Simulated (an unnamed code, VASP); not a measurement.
## Ga3As: VASP beside the unnamed code

```
CELL_PARAMETERS angstrom
1.91677 1.10665 6.41350
-1.91677 1.10665 6.41350
0.00000 -2.21330 6.41350
ATOMIC_POSITIONS crystal
Ga 0.25664 0.25664 0.25664
Ga 0.74336 0.74336 0.74336
Ga 0.50000 0.50000 0.50000
As 0.00000 0.00000 0.00000
```

Alike in both runs: functional PBE; k mesh 12 × 12 × 12; occupations gaussian, width 0.1 eV; no spin polarisation.

The unnamed code relaxed the structure, and its values are those at the end. VASP's run is a single point on that final structure, the one shown.

|  | VASP | unnamed code |
| --- | --- | --- |
| version | VASP 6.6.1 | unnamed code |
| potentials or method | VASP PAW PBE potentials, release 64 (Ga_d, As) | scalar-relativistic, plane waves, PAW |
| plane-wave cutoff (eV) | 520 | 420 |
| valence electrons in the cell | 44 | 54 |

```csv
,VASP,unnamed code,unnamed code less VASP
gap on the k mesh at the Fermi level (eV),none,none,-
pressure (GPa),0.2,0.0,-0.17
rms of the force components (eV/Å),0.004,0.000,-0.0035
```

A gap of «none» marks a metal or a gap that the smearing closes. With one functional, cell and mesh, what is left measures potentials, basis and numerics. VASP's potentials hold 44 valence electrons a cell and the unnamed code's 54, so a difference there can come from the potentials and not from the codes.

Cost of the runs:

- unnamed code: 13 min of wall time on 1 thread of an Intel Xeon Platinum 8259CL (Skylake/Cascade Lake), started by `dft run input.yaml --threads 1 --pin off --max-ram 2560MiB --backend cpu --events-out ev --progress --plain --runs-dir out`.

Each time is that of a single run on a shared host, so it is rough. The unnamed code's time covers its whole relaxation, of 23 steps. The unnamed code was a development build.
